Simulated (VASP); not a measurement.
# CdSe (P6_3mc) in VASP: further runs

Runs on CdSe. Level: PBE. Tasks: relaxation of shape and atoms at fixed volume.

Everything below comes from runs of VASP 6.6.1. Logs are shortened: lines on timing, memory, paths and dates and some standing lists are left out, and cuts for length are marked.

## (1) The cell of the first run

Symmetry: P6_3mc, No. 186, hexagonal system. Conventional cell: a = 4.247 Å, b = 4.247 Å, c = 6.933 Å, α = 90.00°, β = 90.00°, γ = 120.00°. Within 3.4 Å of Cd (site symmetry 3m) lie 4 Se at 2.60 Å. Se (site symmetry 3m) has 4 Cd at 2.60 Å within 3.4 Å.

## (2) Relaxation of shape and atoms at fixed volume, PBE (27.07 Å³/atom)

Input file INCAR:

```
PREC = Accurate
ENCUT = 500
EDIFF = 1E-7
ISMEAR = 0
SIGMA = 0.02
LREAL = False
LASPH = True
NELM = 120
ALGO = Normal
ISIF = 4
LWAVE = False
LCHARG = False
GGA = PE
IBRION = 2
NSW = 50
EDIFFG = -0.01
GGA_COMPAT = False
NELMIN = 4
```

Input file KPOINTS:

```
Automatic mesh
0
Gamma
  9 9 6
```

Input file POSCAR:

```
CdSe
1.0
    4.2470344392      0.0000000000      0.0000000000
   -2.1235172196      3.6780397151      0.0000000000
    0.0000000000      0.0000000000      6.9329166160
Cd Se
2 2
Direct
    0.3333333333      0.6666666667      0.0046359461
    0.6666666667      0.3333333333      0.5046359461
    0.3333333333      0.6666666667      0.3803640539
    0.6666666667      0.3333333333      0.8803640539
```

Potentials or basis: VASP PAW PBE potentials, release 64 (Cd, Se).

The run is started by

```
$ cat potpaw_PBE.64/Cd/POTCAR potpaw_PBE.64/Se/POTCAR > POTCAR
$ mpirun -np 1 vasp_std > vasp.out
```

OUTCAR:

```text
PREC = Accurate
   ENCUT = 500
   EDIFF = 1E-7
   ISMEAR = 0
   LREAL = False
   LASPH = True
   NELM = 120
   ISIF = 4
   GGA = PE
   IBRION = 2
   NSW = 50
   EDIFFG = -0.01
   NELMIN = 4

 ion  position               nearest neighbor table
   1  0.333  0.667  0.005-   4 2.60   4 2.60   4 2.60   3 2.60
   2  0.667  0.333  0.505-   3 2.60   3 2.60   3 2.60   4 2.60
   3  0.333  0.667  0.380-   2 2.60   2 2.60   2 2.60   1 2.60
   4  0.667  0.333  0.880-   1 2.60   1 2.60   1 2.60   2 2.60

  LATTYP: Found a hexagonal cell.
 ALAT       =     4.2470344392
 C/A-ratio  =     1.6324135618

  Lattice vectors:

 A1 = (   4.2470344392,   0.0000000000,   0.0000000000)
 A2 = (  -2.1235172196,   3.6780397151,   0.0000000000)
 A3 = (   0.0000000000,   0.0000000000,   6.9329166160)

Analysis of symmetry for initial positions (statically):
=====================================================================
 Subroutine PRICEL returns:
 Original cell was already a primitive cell.

 Routine SETGRP: Setting up the symmetry group for a
 hexagonal supercell.

 Subroutine GETGRP returns: Found 12 space group operations
 (whereof  6 operations were pure point group operations)
 out of a pool of 24 trial point group operations.

The static configuration has the point symmetry C_3v.
 The point group associated with its full space group is C_6v.

Analysis of symmetry for dynamics (positions and initial velocities):
=====================================================================
 Subroutine PRICEL returns:
 Original cell was already a primitive cell.

 Routine SETGRP: Setting up the symmetry group for a
 hexagonal supercell.

 Subroutine GETGRP returns: Found 12 space group operations
 (whereof  6 operations were pure point group operations)
 out of a pool of 24 trial point group operations.

The dynamic configuration has the point symmetry C_3v.
 The point group associated with its full space group is C_6v.

 Subroutine INISYM returns: Found 12 space group operations
 (whereof  6 operations are pure point group operations),
 and found     1 'primitive' translations

----------------------------------------------------------------------------------------

                                     Primitive cell

  volume of cell :     108.2974
[... 153 lines left out ...]
  external PRESSURE =      56.2817466 kB  Pullay stress =       0.0000000 kB

 VOLUME and BASIS-vectors are now :
 -----------------------------------------------------------------------------
  energy-cutoff  :      500.00
  volume of cell :      108.30
      direct lattice vectors                 reciprocal lattice vectors
     4.247034439  0.000000000  0.000000000     0.235458416  0.135941980  0.000000000
    -2.123517220  3.678039715  0.000000000     0.000000000  0.271883959  0.000000000
     0.000000000  0.000000000  6.932916616     0.000000000  0.000000000  0.144239439

 POSITION                                       TOTAL-FORCE (eV/Angst)
 -----------------------------------------------------------------------------------
     -0.00000      2.45203      0.03214         0.000000     -0.000000      0.011527
      2.12352      1.22601      3.49860        -0.000000      0.000000      0.011527
     -0.00000      2.45203      2.63703        -0.000000      0.000000     -0.011527
      2.12352      1.22601      6.10349         0.000000      0.000000     -0.011527
 -----------------------------------------------------------------------------------
    total drift:                               -0.000000     -0.000000     -0.000129

  FREE ENERGIE OF THE ION-ELECTRON SYSTEM (eV)
  ---------------------------------------------------
  free  energy   TOTEN  =       -10.8133901231 eV

  energy  without entropy=      -10.8133901231  energy(sigma->0) =      -10.81339012

--------------------------------------- Ionic step        2  -------------------------------------------

 number of electron      36.0000011 magnetization

 Free energy of the ion-electron system (eV)
  ---------------------------------------------------
  ext. energy  EPLUGINS =         0.00000000
  ---------------------------------------------------
  free energy    TOTEN  =       -10.81341065 eV

  energy without entropy =      -10.81341065  energy(sigma->0) =      -10.81341065

 E-fermi :   1.3851     XC(G=0):  -9.0552

 val. band max:        1.2589976105   @ k =   0.0000   0.0000   0.0000
 cond. band min:       2.0092231742   @ k =   0.0000   0.0000   0.0000
 fundamental gap:      0.7502255638
 Fermi energy:         1.3851090636

 k-point     1 :       0.0000    0.0000    0.0000
  band No.  band energies     occupation
      1     -11.5669      2.00000
      2     -11.1543      2.00000
      3      -6.8075      2.00000
      4      -6.7993      2.00000
      5      -6.7993      2.00000
      6      -6.7238      2.00000
[... 589 lines left out ...]
     21       5.9347      0.00000
     22       7.9691      0.00000

 [... further k-points ...]

------------------------ aborting loop because EDIFF is reached ----------------------------------------

  FORCE on cell =-STRESS in cart. coord.  units (eV):
  Direction    XX          YY          ZZ          XY          YZ          ZX
  --------------------------------------------------------------------------------------
  -------------------------------------------------------------------------------------
  Total        3.7932317      3.7932317      3.8260874      0.0000000     -0.0000000      0.0000000
  in kB       56.1179475     56.1179475     56.6040231      0.0000000     -0.0000000      0.0000000
  external PRESSURE =      56.2799727 kB  Pullay stress =       0.0000000 kB

 VOLUME and BASIS-vectors are now :
 -----------------------------------------------------------------------------
  energy-cutoff  :      500.00
  volume of cell :      108.30
      direct lattice vectors                 reciprocal lattice vectors
     4.246894646  0.000000000  0.000000000     0.235466166  0.135946454  0.000000000
    -2.123447323  3.677918651  0.000000000     0.000000000  0.271892909  0.000000000
     0.000000000  0.000000000  6.933373038     0.000000000  0.000000000  0.144229943

 POSITION                                       TOTAL-FORCE (eV/Angst)
 -----------------------------------------------------------------------------------
     -0.00000      2.45195      0.03270        -0.000000     -0.000000      0.006141
      2.12345      1.22597      3.49939         0.000000      0.000000      0.006141
     -0.00000      2.45195      2.63665        -0.000000      0.000000     -0.006141
      2.12345      1.22597      6.10334         0.000000     -0.000000     -0.006141
 -----------------------------------------------------------------------------------
    total drift:                               -0.000000     -0.000000     -0.000083

  FREE ENERGIE OF THE ION-ELECTRON SYSTEM (eV)
  ---------------------------------------------------
  free  energy   TOTEN  =       -10.8134106542 eV

  energy  without entropy=      -10.8134106542  energy(sigma->0) =      -10.81341065

 reached required accuracy - stopping structural energy minimisation
```

It took 4.7 min on 1 thread of Oxide Virtual Turin-like, shared host; peak memory 0.25 GiB.

Results:

```yaml
Free_energy: -10.8134 eV
Energy_gained_by_relaxing: 0.0 meV/atom
Ionic_steps: 2
Pressure_after_relaxing: 5.6 GPa
Largest_force_after_relaxing: 0.006 eV/Å
Band_gap_on_the_k_mesh: 0.75 eV
```

Forces in eV/Å, atoms in the order of the input:
```
Cd   0.000  0.000  0.006
Cd   0.000  0.000  0.006
Se   0.000  0.000 -0.006
Se   0.000  0.000 -0.006
```

Final structure:
```
Cd Se
1.0
     4.24689    0.00000    0.00000
    -2.12345    3.67792    0.00000
     0.00000    0.00000    6.93337
Cd Se
2 2
Direct
  0.33333 0.66667 0.00472
  0.66667 0.33333 0.50472
  0.33333 0.66667 0.38028
  0.66667 0.33333 0.88028
```

Caveat: semilocal functionals underestimate gaps, and a narrow one can read as zero.

## (3) Relaxation of shape and atoms at fixed volume, PBE (27.97 Å³/atom)

This run uses another cell than the first one, of 27.97 Å³/atom.

Input file INCAR:

```
PREC = Accurate ; ENCUT = 500
EDIFF = 1E-7 ; ISMEAR = 0
SIGMA = 0.02 ; LREAL = False
LASPH = True ; NELM = 120
ALGO = Normal ; ISIF = 4
LWAVE = False ; LCHARG = False
GGA = PE ; IBRION = 2
NSW = 50 ; EDIFFG = -0.01
GGA_COMPAT = False ; NELMIN = 4
```

Input file KPOINTS:

```
regular mesh
0
Gamma
  9 9 6
```

Input file POSCAR:

```
CdSe
1.0
    4.2932014739      0.0000000000      0.0000000000
   -2.1466007370      3.7180215400      0.0000000000
    0.0000000000      0.0000000000      7.0082803096
Cd Se
2 2
Direct
    0.3333333333      0.6666666667      0.0046359461
    0.6666666667      0.3333333333      0.5046359461
    0.3333333333      0.6666666667      0.3803640539
    0.6666666667      0.3333333333      0.8803640539
```

Potentials or basis: VASP PAW PBE potentials, release 64 (Cd, Se).

The run is started by

```
$ cat potpaw_PBE.64/Cd/POTCAR potpaw_PBE.64/Se/POTCAR > POTCAR
$ mpirun -np 1 vasp_std > vasp.out
```

Run time: 4.1 min. Hardware: 1 thread of Oxide Virtual Turin-like, shared host; peak memory 0.25 GiB.

It converged, with:

| Property | Result |
| --- | --- |
| Free energy | -10.9148 eV |
| Pressure after relaxing | 3.5 GPa |
| Largest force after relaxing | 0.007 eV/Å |
| Band gap on the k mesh | 0.68 eV |

Forces on the atoms (eV/Å):
```
Cd   0.000  0.000  0.007
Cd   0.000  0.000  0.007
Se   0.000  0.000 -0.007
Se   0.000  0.000 -0.007
```

Final structure:
```xyz
4
Lattice="4.2932 0.0000 0.0000 -2.1466 3.7180 0.0000 0.0000 0.0000 7.0083" Properties=species:S:1:pos:R:3 pbc="T T T"
Cd    0.0000    2.4787    0.0325
Cd    2.1466    1.2393    3.5366
Se    0.0000    2.4787    2.6657
Se    2.1466    1.2393    6.1698
```

Levels at points of the mesh, in eV from the valence-band top:
| k point | band 14 | band 15 | band 16 | band 17 | band 18 | band 19 | band 20 | band 21 | band 22 |
| --- | --- | --- | --- | --- | --- | --- | --- | --- | --- |
| (0.00, 0.00, 0.00) | -0.77 | -0.77 | -0.05 | 0.00 | 0.00 | 0.68 | 2.21 | 5.86 | 5.86 |
| (0.00, 0.00, 0.50) | -2.68 | -0.40 | -0.40 | -0.40 | -0.40 | 2.39 | 2.39 | 5.86 | 5.86 |

Caveat: the relaxation stopped at its first step, so nothing moved; semilocal functionals underestimate gaps, and a narrow one can read as zero.

## (4) Relaxation of shape and atoms at fixed volume, PBE (31.54 Å³/atom)

This run uses another cell than the first one, of 31.54 Å³/atom.

Input file INCAR:

```
SYSTEM = CdSe
  PREC = Accurate
  ENCUT = 500
  EDIFF = 1E-7
  ISMEAR = 0
  SIGMA = 0.02
  LREAL = .False.
  LASPH = .True.
  NELM = 120
  ALGO = Normal
  ISIF = 4
  LWAVE = .False.
  LCHARG = .False.
  GGA = PE
  IBRION = 2
  NSW = 50
  EDIFFG = -0.01
  GGA_COMPAT = .False.
  NELMIN = 4
```

Input file KPOINTS:

```
Automatic mesh
0
Gamma
  9 9 6
  0 0 0
```

Input file POSCAR:

```
CdSe
1.0
    4.4686253032      0.0000000000      0.0000000000
   -2.2343126516      3.8699430325      0.0000000000
    0.0000000000      0.0000000000      7.2946445476
Cd Se
2 2
Direct
    0.3333333333      0.6666666667      0.0046359461
    0.6666666667      0.3333333333      0.5046359461
    0.3333333333      0.6666666667      0.3803640539
    0.6666666667      0.3333333333      0.8803640539
```

Potentials or basis: VASP PAW PBE potentials, release 64 (Cd, Se).

The run is started by

```
$ cat potpaw_PBE.64/Cd/POTCAR potpaw_PBE.64/Se/POTCAR > POTCAR
$ mpirun -np 1 vasp_std > vasp.out
```

OUTCAR:

```text
SYSTEM = CdSe
   PREC = Accurate
   ENCUT = 500
   EDIFF = 1E-7
   ISMEAR = 0
   LREAL = .False.
   LASPH = .True.
   NELM = 120
   ISIF = 4
   GGA = PE
   IBRION = 2
   NSW = 50
   EDIFFG = -0.01
   NELMIN = 4

 ion  position               nearest neighbor table
   1  0.333  0.667  0.005-   4 2.73   4 2.73   4 2.73   3 2.74
   2  0.667  0.333  0.505-   3 2.73   3 2.73   3 2.73   4 2.74
   3  0.333  0.667  0.380-   2 2.73   2 2.73   2 2.73   1 2.74
   4  0.667  0.333  0.880-   1 2.73   1 2.73   1 2.73   2 2.74
[... 806 lines left out ...]
  --------------------------------------------------------------------------------------
  -------------------------------------------------------------------------------------
  Total       -1.6327614     -1.6327614     -1.6308102      0.0000000      0.0000000     -0.0000000
  in kB      -20.7372261    -20.7372261    -20.7124443      0.0000000      0.0000000     -0.0000000
  external PRESSURE =     -20.7289655 kB  Pullay stress =       0.0000000 kB

 VOLUME and BASIS-vectors are now :
 -----------------------------------------------------------------------------
  energy-cutoff  :      500.00
  volume of cell :      126.15
      direct lattice vectors                 reciprocal lattice vectors
     4.468625303  0.000000000  0.000000000     0.223782468  0.129200868  0.000000000
    -2.234312652  3.869943033  0.000000000     0.000000000  0.258401737  0.000000000
     0.000000000  0.000000000  7.294644548     0.000000000  0.000000000  0.137086872

 POSITION                                       TOTAL-FORCE (eV/Angst)
 -----------------------------------------------------------------------------------
     -0.00000      2.57996      0.03382         0.000000     -0.000000     -0.003877
      2.23431      1.28998      3.68114        -0.000000     -0.000000     -0.003877
     -0.00000      2.57996      2.77462        -0.000000      0.000000      0.003877
      2.23431      1.28998      6.42194         0.000000     -0.000000      0.003877
 -----------------------------------------------------------------------------------
    total drift:                               -0.000000     -0.000000     -0.000073

  FREE ENERGIE OF THE ION-ELECTRON SYSTEM (eV)
  ---------------------------------------------------
  free  energy   TOTEN  =       -10.9520050783 eV

  energy  without entropy=      -10.9520050783  energy(sigma->0) =      -10.95200508

 reached required accuracy - stopping structural energy minimisation
```

OSZICAR:

```text
N       E                     dE             d eps       ncg     rms          rms(c)
DAV:   1     0.234961151019E+03    0.23496E+03   -0.16649E+04  2112   0.140E+03
DAV:   2     0.162403653119E+01   -0.23334E+03   -0.22879E+03  2366   0.337E+02
DAV:   3    -0.116218737694E+02   -0.13246E+02   -0.13160E+02  2526   0.799E+01
DAV:   4    -0.117480136095E+02   -0.12614E+00   -0.12608E+00  2346   0.760E+00
DAV:   5    -0.117491044385E+02   -0.10908E-02   -0.10907E-02  2556   0.662E-01    0.696E+00
DAV:   6    -0.109806185567E+02    0.76849E+00   -0.17732E+00  2480   0.120E+01    0.569E+00
DAV:   7    -0.109513825227E+02    0.29236E-01   -0.48515E-01  2346   0.380E+00    0.257E+00
DAV:   8    -0.109519148626E+02   -0.53234E-03   -0.42506E-02  2262   0.224E+00    0.310E-01
DAV:   9    -0.109516768726E+02    0.23799E-03   -0.79347E-03  2520   0.102E+00    0.923E-02
DAV:  10    -0.109519127127E+02   -0.23584E-03   -0.88131E-04  2268   0.315E-01    0.760E-02
DAV:  11    -0.109520333732E+02   -0.12066E-03   -0.29803E-04  2304   0.111E-01    0.229E-02
DAV:  12    -0.109520025261E+02    0.30847E-04   -0.99251E-05  2444   0.898E-02    0.617E-03
DAV:  13    -0.109520047569E+02   -0.22308E-05   -0.14471E-05  2334   0.197E-02    0.524E-03
DAV:  14    -0.109520049100E+02   -0.15308E-06   -0.43754E-07  2244   0.661E-03    0.308E-03
DAV:  15    -0.109520050233E+02   -0.11328E-06   -0.11217E-07  1616   0.232E-03    0.112E-03
DAV:  16    -0.109520050783E+02   -0.55061E-07   -0.67019E-08  1338   0.129E-03
   1 F= -.10952005E+02 E0= -.10952005E+02  d E =-.109520E+02
```

CONTCAR:

```text
CdSe
   1.00000000000000
     4.4686253031999996    0.0000000000000000    0.0000000000000000
    -2.2343126515999998    3.8699430325000002    0.0000000000000000
     0.0000000000000000    0.0000000000000000    7.2946445475999999
  Cd              Se
     2     2
Direct
     0.3333333332999970    0.6666666667000030    0.0046359461000023
     0.6666666667000030    0.3333333332999970    0.5046359461000023
     0.3333333332999970    0.6666666667000030    0.3803640539000028
     0.6666666667000030    0.3333333332999970    0.8803640539000028

  0.00000000E+00  0.00000000E+00  0.00000000E+00
  0.00000000E+00  0.00000000E+00  0.00000000E+00
  0.00000000E+00  0.00000000E+00  0.00000000E+00
  0.00000000E+00  0.00000000E+00  0.00000000E+00
```

Run time: 4.3 min. Hardware: 1 thread of Oxide Virtual Turin-like, shared host; peak memory 0.28 GiB.

What came out:

| Property | Result |
| --- | --- |
| Free energy | -10.9520 eV |
| Pressure after relaxing | -2.1 GPa |
| Largest force after relaxing | 0.004 eV/Å |
| Band gap on the k mesh | 0.41 eV |

Forces in eV/Å, atoms in the order of the input:
```
Cd   0.000  0.000 -0.004
Cd   0.000  0.000 -0.004
Se   0.000  0.000  0.004
Se   0.000  0.000  0.004
```

Final structure:
```xyz
4
Lattice="4.4686 0.0000 0.0000 -2.2343 3.8699 0.0000 0.0000 0.0000 7.2946" Properties=species:S:1:pos:R:3 pbc="T T T"
Cd    0.0000    2.5800    0.0338
Cd    2.2343    1.2900    3.6811
Se    0.0000    2.5800    2.7746
Se    2.2343    1.2900    6.4219
```

Caveat: the relaxation stopped at its first step, so nothing moved; semilocal functionals underestimate gaps, and a narrow one can read as zero.

[end of part 1 of 2]
